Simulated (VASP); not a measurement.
# KLi (Fm-3m) in VASP: relaxation of cell and atoms with PBE

Aim: the relaxation of cell and atoms of KLi with PBE.

Everything below comes from runs of VASP 6.6.1. Logs are shortened: lines on timing, memory, paths and dates and some standing lists are left out, and cuts for length are marked.

## 1. The cell of the first run

The structure is cubic, space group Fm-3m (No. 225). Conventional cell: a = 5.829 Å, b = 5.829 Å, c = 5.829 Å, α = 90.00°, β = 90.00°, γ = 90.00°. K (site symmetry m-3m) has 6 Li at 2.91 Å within 3.8 Å. Within 3.8 Å of Li (site symmetry m-3m) lie 6 K at 2.91 Å.

## 2. Relaxation of cell and atoms, PBE

File INCAR:

```
SYSTEM = KLi
PREC     = Accurate       ! precision mode
ENCUT    = 750            ! plane-wave cutoff, eV
EDIFF    = 1E-7           ! SCF threshold, eV
ISMEAR   = 0              ! smearing method
SIGMA    = 0.1            ! smearing width, eV
LREAL    = .FALSE.        ! projectors in reciprocal space
LASPH    = .TRUE.         ! aspherical terms in the spheres
NELM     = 120            ! most SCF steps
ALGO     = Normal         ! electronic algorithm
ISIF     = 3              ! what is computed and relaxed
LWAVE    = .FALSE.        ! write WAVECAR
LCHARG   = .FALSE.        ! write CHGCAR
GGA      = PE             ! functional
IBRION   = 2              ! ionic algorithm
NSW      = 90             ! ionic steps
EDIFFG   = -0.04          ! ionic threshold
GGA_COMPAT= .FALSE.      
NELMIN   = 4
```

File KPOINTS:

```
Automatic mesh
0
G
  6 6 6
  0 0 0
```

File POSCAR:

```
KLi
1.0
    0.0000000000      2.9146263379      2.9146263379
    2.9146263379      0.0000000000      2.9146263379
    2.9146263379      2.9146263379      0.0000000000
K Li
1 1
Direct
    0.0000000000      0.0000000000      0.0000000000
    0.5000000000      0.5000000000      0.5000000000
```

Potentials or basis: VASP PAW PBE potentials, release 64 (K_sv, Li_sv).

On the command line:

```console
$ cat potpaw_PBE.64/K_sv/POTCAR potpaw_PBE.64/Li_sv/POTCAR > POTCAR
$ mpirun -np 1 vasp_std > vasp.out
```

OUTCAR:

```text
SYSTEM = KLi
   PREC = Accurate
   ENCUT = 750
   EDIFF = 1E-7
   ISMEAR = 0
   LREAL = .FALSE.
   LASPH = .TRUE.
   NELM = 120
   ISIF = 3
   GGA = PE
   IBRION = 2
   NSW = 90
   EDIFFG = -0.04
   NELMIN = 4

 ion  position               nearest neighbor table
   1  0.000  0.000  0.000-   2 2.91   2 2.91   2 2.91   2 2.91   2 2.91   2 2.91
   2  0.500  0.500  0.500-   1 2.91   1 2.91   1 2.91   1 2.91   1 2.91   1 2.91

  LATTYP: Found a face centered cubic cell.
 ALAT       =     5.8292526758

  Lattice vectors:

 A1 = (   0.0000000000,   2.9146263379,   2.9146263379)
 A2 = (   2.9146263379,   0.0000000000,   2.9146263379)
 A3 = (   2.9146263379,   2.9146263379,   0.0000000000)

Analysis of symmetry for initial positions (statically):
=====================================================================
 Subroutine PRICEL returns:
 Original cell was already a primitive cell.

 Routine SETGRP: Setting up the symmetry group for a
 face centered cubic supercell.

 Subroutine GETGRP returns: Found 48 space group operations
 (whereof 48 operations were pure point group operations)
 out of a pool of 48 trial point group operations.

The static configuration has the point symmetry O_h .

Analysis of symmetry for dynamics (positions and initial velocities):
=====================================================================
 Subroutine PRICEL returns:
 Original cell was already a primitive cell.

 Routine SETGRP: Setting up the symmetry group for a
 face centered cubic supercell.

 Subroutine GETGRP returns: Found 48 space group operations
 (whereof 48 operations were pure point group operations)
 out of a pool of 48 trial point group operations.

The dynamic configuration has the point symmetry O_h .

 Subroutine INISYM returns: Found 48 space group operations
 (whereof 48 operations are pure point group operations),
 and found     1 'primitive' translations

----------------------------------------------------------------------------------------

                                     Primitive cell

  volume of cell :      49.5198

  direct lattice vectors                    reciprocal lattice vectors
     0.000000000  2.914626338  2.914626338    -0.171548577  0.171548577  0.171548577
     2.914626338  0.000000000  2.914626338     0.171548577 -0.171548577  0.171548577
     2.914626338  2.914626338  0.000000000     0.171548577  0.171548577 -0.171548577

  length of vectors
     4.121904096  4.121904096  4.121904096     0.297130851  0.297130851  0.297130851

  position of ions in fractional coordinates (direct lattice)
     0.000000000  0.000000000  0.000000000
     0.500000000  0.500000000  0.500000000

  ion indices of the primitive-cell ions
   primitive index   ion index
                 1           1
                 2           2

----------------------------------------------------------------------------------------

 KPOINTS: Automatic mesh

Automatic generation of k-mesh.
 Grid dimensions read from file:
 generate k-points for:    6    6    6

 Generating k-lattice:

  Cartesian coordinates                     Fractional coordinates (reciprocal lattice)
    -0.028591429  0.028591429  0.028591429     0.166666667  0.000000000  0.000000000
     0.028591429 -0.028591429  0.028591429     0.000000000  0.166666667  0.000000000
     0.028591429  0.028591429 -0.028591429     0.000000000  0.000000000  0.166666667

  Length of vectors
     0.049521808  0.049521808  0.049521808

  Shift w.r.t. Gamma in fractional coordinates (k-lattice)
     0.000000000  0.000000000  0.000000000

 Subroutine IBZKPT returns following result:
 ===========================================

 Found     16 irreducible k-points:

 Following reciprocal coordinates:
            Coordinates               Weight
  0.000000  0.000000  0.000000      1.000000
  0.166667  0.000000  0.000000      8.000000
  0.333333  0.000000  0.000000      8.000000
  0.500000  0.000000  0.000000      4.000000
  0.166667  0.166667  0.000000      6.000000
  0.333333  0.166667  0.000000     24.000000
[... 8 lines left out ...]
 -0.333333  0.333333  0.166667     24.000000
 -0.333333  0.500000  0.166667     12.000000
   k-points           NKPTS =     16   k-points in BZ     NKDIM =     16   number of bands    NBANDS=     10
   number of dos      NEDOS =    301   number of ions     NIONS =      2
   total plane-waves  NPLWV =  64000
   dimension x,y,z NGX =    40 NGY =   40 NGZ =   40
   dimension x,y,z NGXF=    80 NGYF=   80 NGZF=   80
   ions per type =               1   1
   NGX,Y,Z   is equivalent  to a cutoff of  16.13, 16.13, 16.13 a.u.
   NGXF,Y,Z  is equivalent  to a cutoff of  32.27, 32.27, 32.27 a.u.
 SYSTEM =  KLi
   PREC   = accura    normal or accurate (medium, high low for compatibility)
   ISTART =      0    job   : 0-new  1-cont  2-samecut
   ICHARG =      2    charge: 1-file 2-atom 10-const
   ISPIN  =      1    spin polarized calculation?
   LNONCOLLINEAR =      F non collinear calculations
   LSORBIT =      F    spin-orbit coupling
   LASPH  =      T    aspherical Exc in radial PAW
   ENCUT  =  750.0 eV  55.12 Ry    7.42 a.u.   9.20  9.20  9.20*2*pi/ulx,y,z
   NELM   =    120;   NELMIN=  4; NELMDL= -5     # of ELM steps
   EDIFF  = 0.1E-06   stopping-criterion for ELM
   LREAL  =      F    real-space projection
   EDIFFG = -.4E-01   stopping-criterion for IOM
   NSW    =     90    number of steps for IOM
   IBRION =      2    ionic relax: 0-MD 1-quasi-New 2-CG
   NFREE  =      1    steps in history (QN), initial steepest desc. (CG)
   ISIF   =      3    stress and relaxation
   ISYM   =      2    0-nonsym 1-usesym 2-fastsym
   POTIM  = 0.5000    time-step for ionic-motion
   TEBEG  =    0.0;   TEEND  =   0.0 temperature during run
   PSTRESS=    0.0 pullay stress
   NELECT =      12.0000    total number of electrons
   NUPDOWN=      -1.0000    fix difference up-down
   EMIN   =  10.00;   EMAX   =-10.00  energy-range for DOS
   EFERMI =   0.00;   METHOD = LEGACY
   ISMEAR =     0;   SIGMA  =   0.10  broadening in eV -4-tet -1-fermi 0-gaus
   EFERMI_NEDOS =   21; number of points for ismear=-14 and -15
   IALGO  =     38    algorithm
   IMIX   =      4    mixing-type and parameters
     AMIX     =   0.40;   BMIX     =  1.00
     AMIX_MAG =   1.60;   BMIX_MAG =  1.00
  volume/ion in A,a.u.               =      24.76       167.09
  Fermi-wavevector in a.u.,A,eV,Ry     =   1.020647  1.928744 14.173474  1.041721
  Thomas-Fermi vector in A             =   2.154228
   LORBIT       =      0    0 simple, 1 ext, 2 COOP (PROOUT), +10 PAW based schemes
   GGA     = PE    functional components
   LHFCALC =     F    Hartree Fock is set to
   AEXX    =    0.0000 exact exchange contribution
   IVDW    =     0    specifies the selected vdW correction
   LEPSILON=     F    determine dielectric tensor
   LRPA    =     F    only Hartree local field effects (RPA)
 conjugate gradient relaxation of ions
 non-spin polarized calculation
 Gauss-broadening in eV      SIGMA  =   0.10
  energy-cutoff  :      750.00
  volume of cell :       49.52
 maximum number of plane-waves:      2332
 NGX is ok and might be reduce to    40

--------------------------------------- Ionic step        1  -------------------------------------------

 number of electron      11.9999999 magnetization

 Free energy of the ion-electron system (eV)
  ---------------------------------------------------
  ext. energy  EPLUGINS =         0.00000000
  ---------------------------------------------------
  free energy    TOTEN  =        -1.25349609 eV

  energy without entropy =       -1.24564295  energy(sigma->0) =       -1.24956952

------------------------ aborting loop because EDIFF is reached ----------------------------------------

  FORCE on cell =-STRESS in cart. coord.  units (eV):
  Direction    XX          YY          ZZ          XY          YZ          ZX
  --------------------------------------------------------------------------------------
  -------------------------------------------------------------------------------------
  Total        3.5083886      3.5083886      3.5083886      0.0000000      0.0000000      0.0000000
  in kB      113.5114375    113.5114375    113.5114375      0.0000000      0.0000000      0.0000000
  external PRESSURE =     113.5114375 kB  Pullay stress =       0.0000000 kB
[... 57 lines left out ...]
  energy  without entropy=       -1.8952302728  energy(sigma->0) =       -1.89985957

--------------------------------------- Ionic step        3  -------------------------------------------

 number of electron      12.0000008 magnetization

 E-fermi :   0.3287     XC(G=0):  -6.3954

 val. band max:        0.3252198346   @ k =  -0.3333   0.3333   0.1667
 cond. band min:       0.3534273921   @ k =   0.5000   0.5000   0.0000
 fundamental gap:      0.0282075576
 Fermi energy:         0.3286525425

 k-point     1 :       0.0000    0.0000    0.0000
  band No.  band energies     occupation
      1     -47.8074      2.00000
      2     -31.2264      2.00000
      3     -14.7145      2.00000
      4     -14.7145      2.00000
      5     -14.7145      2.00000
      6      -2.4816      2.00000
      7       4.2146      0.00000
      8       4.2146      0.00000
      9       4.2146      0.00000
     10       4.6596      0.00000
[... 262 lines left out ...]
  energy  without entropy=       -2.1385603705  energy(sigma->0) =       -2.14434697

--------------------------------------- Ionic step        5  -------------------------------------------

 number of electron      12.0000006 magnetization

 Free energy of the ion-electron system (eV)
  ---------------------------------------------------
  ext. energy  EPLUGINS =         0.00000000
  ---------------------------------------------------
  free energy    TOTEN  =        -2.31644093 eV

  energy without entropy =       -2.30262624  energy(sigma->0) =       -2.30953358

 E-fermi :  -0.1490     XC(G=0):  -5.9243

 val. band max:       -0.2126715388   @ k =   0.5000   0.5000   0.0000
 cond. band min:      -0.0969568477   @ k =  -0.3333   0.3333   0.1667
 fundamental gap:      0.1157146911
 Fermi energy:        -0.1490434748

 k-point     1 :       0.0000    0.0000    0.0000
  band No.  band energies     occupation
      1     -48.3289      2.00000
      2     -31.8398      2.00000
      3     -15.3225      2.00000
      4     -15.3225      2.00000
      5     -15.3225      2.00000
      6      -2.6649      2.00000
      7       3.6102      0.00000
      8       3.6102      0.00000
      9       3.6102      0.00000
     10       3.7032      0.00000
[... 222 lines left out ...]
  FREE ENERGIE OF THE ION-ELECTRON SYSTEM (eV)
  ---------------------------------------------------
  free  energy   TOTEN  =        -2.3164409272 eV

  energy  without entropy=       -2.3026262385  energy(sigma->0) =       -2.30953358

 reached required accuracy - stopping structural energy minimisation
```

Run time: 94 s. Hardware: 1 thread of Intel Xeon (Emerald Rapids), shared host; peak memory 0.24 GiB.

What came out:

* Free energy: -2.3164 eV
* Relaxed volume: 49.92 Å³/atom
* Relaxed cell: a = 5.207 Å, b = 5.207 Å, c = 5.207 Å, α = 60.00°, β = 60.00°, γ = 60.00°
* Space group after relaxing (to 0.1 Å): Fm-3m (No. 225)
* Energy gained by relaxing: 531.5 meV/atom
* Ionic steps: 5
* Pressure after relaxing: 0.0 GPa
* Band gap on the k mesh: zero (bands 6 and 7 overlap by 0.65 eV)

Step by step:
```tsv
step	energy change (eV)	largest force (eV/Å)	pressure (GPa)	volume (Å³)
1	0.0000	0.0000	11.35	49.52
2	-0.6510	0.0000	4.86	63.19
3	-0.9949	0.0000	1.39	82.69
4	-0.8966	0.0000	-1.42	132.98
5	-1.0629	0.0000	0.01	99.83
```

Final structure:
```xyz
2
Lattice="0.0000 3.6820 3.6820 3.6820 0.0000 3.6820 3.6820 3.6820 0.0000" Properties=species:S:1:pos:R:3 pbc="T T T"
K     0.0000    0.0000    0.0000
Li    3.6820    3.6820    3.6820
```

Caveat: the volume moved by over 15 % at a fixed basis, so the end points are rough.

The gap in the log of VASP goes by the Fermi energy; the results here count the filled bands.